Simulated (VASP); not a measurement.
# NbSn2S3 (P6/mmm) in VASP: notebook

NbSn2S3 is run at these levels: PBE; tasks: single point.

Everything below comes from runs of VASP 6.6.1. Logs are shortened: lines on timing, memory, paths and dates and some standing lists are left out, and cuts for length are marked.

## 1. The cell of the first run

The structure is hexagonal, space group P6/mmm (No. 191). Conventional cell: a = 6.030 Å, b = 6.030 Å, c = 4.292 Å, α = 90.00°, β = 90.00°, γ = 120.00°. Within 4.6 Å of Nb (site symmetry 6/mmm) lie 6 Sn at 3.48 Å and 12 S at 3.70 Å and 2 Nb at 4.29 Å. Within 3.6 Å of Sn (site symmetry -6m2) lie 6 S at 2.76 Å and 3 Sn at 3.48 Å and 3 Nb at 3.48 Å. S (site symmetry mmm) has 4 Sn at 2.76 Å and 4 S at 3.01 Å and 4 Nb at 3.70 Å within 3.8 Å.

The cell was generated, and may not be a known phase.

## 2. Single point, PBE

The input, INCAR:

```
ALGO     = Normal         # electronic algorithm
EDIFF    = 1E-6           # SCF threshold, eV
ENCUT    = 500            # plane-wave cutoff, eV
GGA      = PE             # functional
GGA_COMPAT= False        
ISIF     = 2              # what is computed and relaxed
ISMEAR   = 0              # smearing method
LASPH    = True           # aspherical terms in the spheres
LCHARG   = False          # write CHGCAR
LREAL    = False          # projectors in reciprocal space
LWAVE    = False          # write WAVECAR
NBANDS   = 38             # bands
NELM     = 120            # most SCF steps
PREC     = Accurate       # precision mode
SIGMA    = 0.1            # smearing width, eV
```

The input, KPOINTS:

```
k-points
0
Gamma
  3 3 4
```

The input, POSCAR:

```
NbSn2S3
1.0
    6.0298690700      0.0000000000      0.0000000000
   -3.0149345300      5.2220197900      0.0000000000
    0.0000000000      0.0000000000      4.2920451900
Nb Sn S
1 2 3
Direct
    0.0000000000      0.0000000000      0.0000000000
    0.3333333300      0.6666666700      0.0000000000
    0.6666666700      0.3333333300      0.0000000000
    0.5000000000      0.0000000000      0.5000000000
    0.0000000000      0.5000000000      0.5000000000
    0.5000000000      0.5000000000      0.5000000000
```

Potentials or basis: VASP PAW PBE potentials, release 64 (Nb_sv, Sn_d, S).

On the command line:

```console
$ cat potpaw_PBE.64/Nb_sv/POTCAR potpaw_PBE.64/Sn_d/POTCAR potpaw_PBE.64/S/POTCAR > POTCAR
$ mpirun -np 1 vasp_std > vasp.out
```

OUTCAR:

```text
EDIFF = 1E-6
   ENCUT = 500
   GGA = PE
   ISIF = 2
   ISMEAR = 0
   LASPH = True
   LREAL = False
   NELM = 120
   PREC = Accurate

 ion  position               nearest neighbor table
   1  0.000  0.000  0.000-
   2  0.333  0.667  0.000-   4 2.76   4 2.76   5 2.76   5 2.76   6 2.76   6 2.76   3 3.48   3 3.48
                             3 3.48
   3  0.667  0.333  0.000-   4 2.76   4 2.76   5 2.76   5 2.76   6 2.76   6 2.76   2 3.48   2 3.48
                             2 3.48
   4  0.500  0.000  0.500-   2 2.76   3 2.76   2 2.76   3 2.76
   5  0.000  0.500  0.500-   2 2.76   3 2.76   2 2.76   3 2.76
   6  0.500  0.500  0.500-   2 2.76   3 2.76   2 2.76   3 2.76

  LATTYP: Found a hexagonal cell.
 ALAT       =     6.0298690700
 C/A-ratio  =     0.7117974106

  Lattice vectors:

 A1 = (   6.0298690700,   0.0000000000,   0.0000000000)
 A2 = (  -3.0149345300,   5.2220197900,   0.0000000000)
 A3 = (   0.0000000000,   0.0000000000,   4.2920451900)

Analysis of symmetry for initial positions (statically):
=====================================================================
 Subroutine PRICEL returns:
 Original cell was already a primitive cell.

 Routine SETGRP: Setting up the symmetry group for a
 hexagonal supercell.

 Subroutine GETGRP returns: Found 24 space group operations
 (whereof 24 operations were pure point group operations)
 out of a pool of 24 trial point group operations.

The static configuration has the point symmetry D_6h.

Analysis of symmetry for dynamics (positions and initial velocities):
=====================================================================
 Subroutine PRICEL returns:
 Original cell was already a primitive cell.

 Routine SETGRP: Setting up the symmetry group for a
 hexagonal supercell.

 Subroutine GETGRP returns: Found 24 space group operations
 (whereof 24 operations were pure point group operations)
 out of a pool of 24 trial point group operations.

The dynamic configuration has the point symmetry D_6h.

 Subroutine INISYM returns: Found 24 space group operations
 (whereof 24 operations are pure point group operations),
 and found     1 'primitive' translations

----------------------------------------------------------------------------------------

                                     Primitive cell

  volume of cell :     135.1483

  direct lattice vectors                    reciprocal lattice vectors
     6.029869070  0.000000000  0.000000000     0.165841080  0.095748392  0.000000000
    -3.014934530  5.222019790  0.000000000     0.000000000  0.191496785  0.000000000
     0.000000000  0.000000000  4.292045190     0.000000000  0.000000000  0.232989159

  length of vectors
     6.029869070  6.029869062  4.292045190     0.191496785  0.191496785  0.232989159

  position of ions in fractional coordinates (direct lattice)
     0.000000000  0.000000000  0.000000000
     0.333333330  0.666666670  0.000000000
     0.666666670  0.333333330  0.000000000
     0.500000000  0.000000000  0.500000000
     0.000000000  0.500000000  0.500000000
     0.500000000  0.500000000  0.500000000

  ion indices of the primitive-cell ions
   primitive index   ion index
                 1           1
                 2           2
                 3           3
                 4           4
                 5           5
                 6           6

----------------------------------------------------------------------------------------

 KPOINTS: k-points

Automatic generation of k-mesh.
 Grid dimensions read from file:
 generate k-points for:    3    3    4

 Generating k-lattice:

  Cartesian coordinates                     Fractional coordinates (reciprocal lattice)
     0.055280360  0.031916131  0.000000000     0.333333333 -0.000000000  0.000000000
     0.000000000  0.063832262  0.000000000     0.000000000  0.333333333  0.000000000
     0.000000000  0.000000000  0.058247290     0.000000000  0.000000000  0.250000000

  Length of vectors
     0.063832262  0.063832262  0.058247290

  Shift w.r.t. Gamma in fractional coordinates (k-lattice)
     0.000000000  0.000000000  0.000000000

 Subroutine IBZKPT returns following result:
 ===========================================

 Found      9 irreducible k-points:

 Following reciprocal coordinates:
            Coordinates               Weight
  0.000000  0.000000  0.000000      1.000000
  0.333333  0.000000  0.000000      6.000000
  0.333333  0.333333  0.000000      2.000000
  0.000000  0.000000  0.250000      2.000000
  0.333333  0.000000  0.250000     12.000000
  0.333333  0.333333  0.250000      4.000000
  0.000000  0.000000  0.500000      1.000000
  0.333333  0.000000  0.500000      6.000000
  0.333333  0.333333  0.500000      2.000000
   k-points           NKPTS =      9   k-points in BZ     NKDIM =      9   number of bands    NBANDS=     38
   number of dos      NEDOS =    301   number of ions     NIONS =      6
   total plane-waves  NPLWV =  73728
   dimension x,y,z NGX =    48 NGY =   48 NGZ =   32
   dimension x,y,z NGXF=    96 NGYF=   96 NGZF=   64
   ions per type =               1   2   3
   NGX,Y,Z   is equivalent  to a cutoff of  13.23, 13.23, 12.39 a.u.
   NGXF,Y,Z  is equivalent  to a cutoff of  26.47, 26.47, 24.79 a.u.
 SYSTEM =  unknown system
   PREC   = accura    normal or accurate (medium, high low for compatibility)
   ISTART =      0    job   : 0-new  1-cont  2-samecut
   ICHARG =      2    charge: 1-file 2-atom 10-const
   ISPIN  =      1    spin polarized calculation?
   LNONCOLLINEAR =      F non collinear calculations
   LSORBIT =      F    spin-orbit coupling
   LASPH  =      T    aspherical Exc in radial PAW
   ENCUT  =  500.0 eV  36.75 Ry    6.06 a.u.  10.99 10.99  7.83*2*pi/ulx,y,z
   NELM   =    120;   NELMIN=  2; NELMDL= -5     # of ELM steps
   EDIFF  = 0.1E-05   stopping-criterion for ELM
   LREAL  =      F    real-space projection
   EDIFFG = 0.1E-04   stopping-criterion for IOM
   NSW    =      0    number of steps for IOM
   IBRION =     -1    ionic relax: 0-MD 1-quasi-New 2-CG
   NFREE  =      0    steps in history (QN), initial steepest desc. (CG)
   ISIF   =      2    stress and relaxation
   ISYM   =      2    0-nonsym 1-usesym 2-fastsym
   POTIM  = 0.5000    time-step for ionic-motion
   TEBEG  =    0.0;   TEEND  =   0.0 temperature during run
   PSTRESS=    0.0 pullay stress
   NELECT =      59.0000    total number of electrons
   NUPDOWN=      -1.0000    fix difference up-down
   EMIN   =  10.00;   EMAX   =-10.00  energy-range for DOS
   EFERMI =   0.00;   METHOD = LEGACY
   ISMEAR =     0;   SIGMA  =   0.10  broadening in eV -4-tet -1-fermi 0-gaus
   EFERMI_NEDOS =   21; number of points for ismear=-14 and -15
   IALGO  =     38    algorithm
   IMIX   =      4    mixing-type and parameters
     AMIX     =   0.40;   BMIX     =  1.00
     AMIX_MAG =   1.60;   BMIX_MAG =  1.00
  volume/ion in A,a.u.               =      22.52       152.00
  Fermi-wavevector in a.u.,A,eV,Ry     =   1.241906  2.346861 20.984669  1.542330
  Thomas-Fermi vector in A             =   2.376283
   LORBIT       =      0    0 simple, 1 ext, 2 COOP (PROOUT), +10 PAW based schemes
   GGA     = PE    functional components
   LHFCALC =     F    Hartree Fock is set to
   AEXX    =    0.0000 exact exchange contribution
   IVDW    =     0    specifies the selected vdW correction
   LEPSILON=     F    determine dielectric tensor
   LRPA    =     F    only Hartree local field effects (RPA)
 non-spin polarized calculation
 Gauss-broadening in eV      SIGMA  =   0.10
  energy-cutoff  :      500.00
  volume of cell :      135.15
 maximum number of plane-waves:      3468
 NGX is ok and might be reduce to    48
   NGX = 21   NGY = 21   NGZ = 15

 number of electron      59.0000010 magnetization

 Free energy of the ion-electron system (eV)
  ---------------------------------------------------
  ext. energy  EPLUGINS =         0.00000000
  ---------------------------------------------------
  free energy    TOTEN  =       -24.32876179 eV

  energy without entropy =      -24.25648072  energy(sigma->0) =      -24.29262126

 E-fermi :   7.2144     XC(G=0): -10.3124

 val. band max:        7.1778829492   @ k =   0.3333   0.0000   0.0000
 cond. band min:       7.2277127837   @ k =   0.3333   0.0000   0.5000
 fundamental gap:      0.0498298345
 Fermi energy:         7.2144141762

 k-point     1 :       0.0000    0.0000    0.0000
  band No.  band energies     occupation
      1     -48.6965      2.00000
      2     -24.8140      2.00000
      3     -24.6664      2.00000
      4     -24.6664      2.00000
      5     -14.3138      2.00000
      6     -14.2903      2.00000
[... 30 lines left out ...]
     37       9.3384      0.00000
     38      10.1837      0.00000

 k-point     2 :       0.3333    0.0000    0.0000
  band No.  band energies     occupation
      1     -48.6965      2.00000
      2     -24.8140      2.00000
      3     -24.6666      2.00000
      4     -24.6664      2.00000
      5     -14.3072      2.00000
      6     -14.2938      2.00000
[... 30 lines left out ...]
     37       9.6414      0.00000
     38      11.8067      0.00000

 k-point     3 :       0.3333    0.3333    0.0000
  band No.  band energies     occupation
      1     -48.6965      2.00000
      2     -24.8140      2.00000
      3     -24.6665      2.00000
      4     -24.6665      2.00000
      5     -14.3060      2.00000
      6     -14.2985      2.00000
[... 30 lines left out ...]
     37      10.3053      0.00000
[... 166 lines left out ...]
 k-point     8 :       0.3333    0.0000    0.5000
  band No.  band energies     occupation
      1     -48.6962      2.00000
      2     -24.8240      2.00000
      3     -24.6657      2.00000
      4     -24.6656      2.00000
      5     -14.3160      2.00000
      6     -14.3047      2.00000
[... 30 lines left out ...]
     37      11.0516      0.00000
     38      11.5345      0.00000

 k-point     9 :       0.3333    0.3333    0.5000
  band No.  band energies     occupation
      1     -48.6962      2.00000
      2     -24.8240      2.00000
      3     -24.6657      2.00000
      4     -24.6657      2.00000
      5     -14.3180      2.00000
      6     -14.3027      2.00000
[... 30 lines left out ...]
     37      10.3775      0.00000
     38      11.3880      0.00000

------------------------ aborting loop because EDIFF is reached ----------------------------------------

  FORCE on cell =-STRESS in cart. coord.  units (eV):
  Direction    XX          YY          ZZ          XY          YZ          ZX
  --------------------------------------------------------------------------------------
  -------------------------------------------------------------------------------------
  Total        0.9895476      0.9895476     -1.1714830      0.0000000      0.0000000      0.0000000
  in kB       11.7310417     11.7310417    -13.8878780      0.0000000      0.0000000      0.0000000
  external PRESSURE =       3.1914018 kB  Pullay stress =       0.0000000 kB

 VOLUME and BASIS-vectors are now :
 -----------------------------------------------------------------------------
  energy-cutoff  :      500.00
  volume of cell :      135.15
      direct lattice vectors                 reciprocal lattice vectors
     6.029869070  0.000000000  0.000000000     0.165841080  0.095748392  0.000000000
    -3.014934530  5.222019790  0.000000000     0.000000000  0.191496785  0.000000000
     0.000000000  0.000000000  4.292045190     0.000000000  0.000000000  0.232989159

 POSITION                                       TOTAL-FORCE (eV/Angst)
 -----------------------------------------------------------------------------------
      0.00000      0.00000      0.00000        -0.000000      0.000000      0.000000
     -0.00000      3.48135      0.00000         0.000000     -0.000000      0.000000
      3.01493      1.74067      0.00000         0.000000      0.000000      0.000000
      3.01493      0.00000      2.14602        -0.000000      0.000000      0.000000
     -1.50747      2.61101      2.14602        -0.000000      0.000000      0.000000
      1.50747      2.61101      2.14602        -0.000000      0.000000      0.000000
 -----------------------------------------------------------------------------------
    total drift:                               -0.000000      0.000000     -0.000000

  FREE ENERGIE OF THE ION-ELECTRON SYSTEM (eV)
  ---------------------------------------------------
  free  energy   TOTEN  =       -24.3287617927 eV

  energy  without entropy=      -24.2564807226  energy(sigma->0) =      -24.29262126
```

It took 63 s on 1 thread of Intel Xeon 8481C, shared host; peak memory 0.27 GiB.

What came out:

```yaml
Free_energy: -24.3288 eV
Pressure: 0.3 GPa
Band_gap_on_the_k_mesh: zero (an odd number of electrons rules out a gap without spin polarisation)
```

Caveat: the k points lie up to 0.40 Å⁻¹ apart, too coarse for converged energies and pressures of a metal; spin-orbit coupling is left out, which moves the levels of the heavy elements; an odd number of electrons without spin polarisation forces a metal; a magnetic or distorted state may lie lower.

## 3. Single point, PBE, collinear spin

The input, INCAR:

```
SYSTEM = NbSn2S3
PREC = Accurate
ENCUT = 500
EDIFF = 1E-6
ISMEAR = 0
SIGMA = 0.1
LREAL = .False.
LASPH = .True.
NELM = 200
ALGO = Normal
ISIF = 2
LWAVE = .False.
LCHARG = .False.
ISPIN = 2
MAGMOM = 3.17 0.01 0.01 0.2 0.2 0.2
LORBIT = 11
LMAXMIX = 4
GGA = PE
NBANDS = 42
GGA_COMPAT = .False.
```

The input, KPOINTS:

```
regular mesh
0
Gamma
  3 3 4
  0 0 0
```

POSCAR is that of step 2.

Potentials or basis: VASP PAW PBE potentials, release 64 (Nb_sv, Sn_d, S).

On the command line:

```console
$ cat potpaw_PBE.64/Nb_sv/POTCAR potpaw_PBE.64/Sn_d/POTCAR potpaw_PBE.64/S/POTCAR > POTCAR
$ mpirun -np 1 vasp_std > vasp.out
```

OUTCAR:

```text
SYSTEM = NbSn2S3
   PREC = Accurate
   ENCUT = 500
   EDIFF = 1E-6
   ISMEAR = 0
   LREAL = .False.
   LASPH = .True.
   NELM = 200
   ISIF = 2
   ISPIN = 2
   LORBIT = 11
   GGA = PE

 ion  position               nearest neighbor table
   1  0.000  0.000  0.000-
   2  0.333  0.667  0.000-   4 2.76   4 2.76   5 2.76   5 2.76   6 2.76   6 2.76   3 3.48   3 3.48
                             3 3.48
   3  0.667  0.333  0.000-   4 2.76   4 2.76   5 2.76   5 2.76   6 2.76   6 2.76   2 3.48   2 3.48
                             2 3.48
   4  0.500  0.000  0.500-   2 2.76   3 2.76   2 2.76   3 2.76
   5  0.000  0.500  0.500-   2 2.76   3 2.76   2 2.76   3 2.76
   6  0.500  0.500  0.500-   2 2.76   3 2.76   2 2.76   3 2.76

  LATTYP: Found a hexagonal cell.
 ALAT       =     6.0298690700
 C/A-ratio  =     0.7117974106

  Lattice vectors:

 A1 = (   6.0298690700,   0.0000000000,   0.0000000000)
 A2 = (  -3.0149345300,   5.2220197900,   0.0000000000)
 A3 = (   0.0000000000,   0.0000000000,   4.2920451900)

Analysis of symmetry for initial positions (statically):
[... 991 lines left out ...]
  Total        2.8929147      2.8929147      2.6355668      0.0000000     -0.0000000      0.0000000
  in kB       34.2953734     34.2953733     31.2445254      0.0000000     -0.0000000      0.0000000
  external PRESSURE =      33.2784240 kB  Pullay stress =       0.0000000 kB

 VOLUME and BASIS-vectors are now :
 -----------------------------------------------------------------------------
  energy-cutoff  :      500.00
  volume of cell :      135.15
      direct lattice vectors                 reciprocal lattice vectors
     6.029869070  0.000000000  0.000000000     0.165841080  0.095748392  0.000000000
    -3.014934530  5.222019790  0.000000000     0.000000000  0.191496785  0.000000000
     0.000000000  0.000000000  4.292045190     0.000000000  0.000000000  0.232989159

 POSITION                                       TOTAL-FORCE (eV/Angst)
 -----------------------------------------------------------------------------------
      0.00000      0.00000      0.00000         0.000000      0.000000      0.000000
     -0.00000      3.48135      0.00000         0.000000     -0.000000      0.000000
      3.01493      1.74067      0.00000        -0.000000      0.000000      0.000000
      3.01493      0.00000      2.14602         0.000000      0.000000      0.000000
     -1.50747      2.61101      2.14602         0.000000      0.000000      0.000000
      1.50747      2.61101      2.14602        -0.000000      0.000000      0.000000
 -----------------------------------------------------------------------------------
    total drift:                               -0.000000      0.000000     -0.000000

  FREE ENERGIE OF THE ION-ELECTRON SYSTEM (eV)
  ---------------------------------------------------
  free  energy   TOTEN  =       -24.8245254509 eV

  energy  without entropy=      -24.7891246284  energy(sigma->0) =      -24.80682504

 total charge

# of ion       s       p       d       tot
------------------------------------------
    1        2.083   5.886   2.618  10.588
    2        1.292   0.822  10.046  12.160
    3        1.292   0.822  10.046  12.160
    4        1.400   2.227   0.000   3.627
    5        1.400   2.227   0.000   3.627
    6        1.400   2.227   0.000   3.627
--------------------------------------------------
tot          8.869  14.211  22.710  45.790

 magnetization (x)

# of ion       s       p       d       tot
------------------------------------------
    1        0.052   0.018   2.347   2.417
    2       -0.010   0.013   0.013   0.016
    3       -0.010   0.013   0.013   0.016
    4        0.007   0.135   0.000   0.141
    5        0.007   0.135   0.000   0.141
    6        0.007   0.135   0.000   0.141
--------------------------------------------------
tot          0.053   0.447   2.373   2.873
```

stdout:

```text
POSCAR found type information on POSCAR NbSnS
 POSCAR found :  3 types and       6 ions
 scaLAPACK will be used
 LDA part: xc-table for (Slater+PW92), standard interpolation
 POSCAR, INCAR and KPOINTS ok, starting setup
 FFT: planning ... GRIDC
 FFT: planning ... GRID_SOFT
 FFT: planning ... GRID
 WAVECAR not read
 entering main loop
```

Run time: 2.8 min. Hardware: 1 thread of Intel Xeon 8481C, shared host; peak memory 0.35 GiB.

Results:

```
Free energy                                           : -24.8245 eV
Pressure                                              : 3.3 GPa
Net moment                                            : 4.28 μB per cell
Site moments                                          : Nb +2.42; Sn +0.02; S +0.14 μB
Valence electrons inside the program's atomic spheres : Nb 10.59; Sn 12.16; S 3.63
```

Levels at points of the mesh, in eV from the Fermi level:
Spin up:
```
           k point  band 28  band 29  band 30  band 31  band 32  band 33  band 34  band 35  band 36  band 37
(0.00, 0.00, 0.00)    -0.76    -0.47    -0.47    -0.27    -0.13    -0.13     0.33     0.64     1.88     1.88
(0.00, 0.00, 0.50)    -0.29    -0.13    -0.13    -0.12    -0.11     0.69     0.69     1.40     1.55     2.17
```
Spin down:
```tsv
k point	band 24	band 25	band 26	band 27	band 28	band 29	band 30	band 31	band 32	band 33
(0.00, 0.00, 0.00)	-2.43	-0.79	-0.79	-0.61	-0.12	0.14	0.14	0.17	0.71	1.68
(0.00, 0.00, 0.50)	-4.09	0.02	0.22	0.22	0.37	0.37	1.43	1.72	1.72	2.39
```

Caveat: the k points lie up to 0.40 Å⁻¹ apart; spin-orbit coupling is left out, which moves the levels of the heavy elements.

The gap in the log of VASP goes by the Fermi energy; the results here count the filled bands.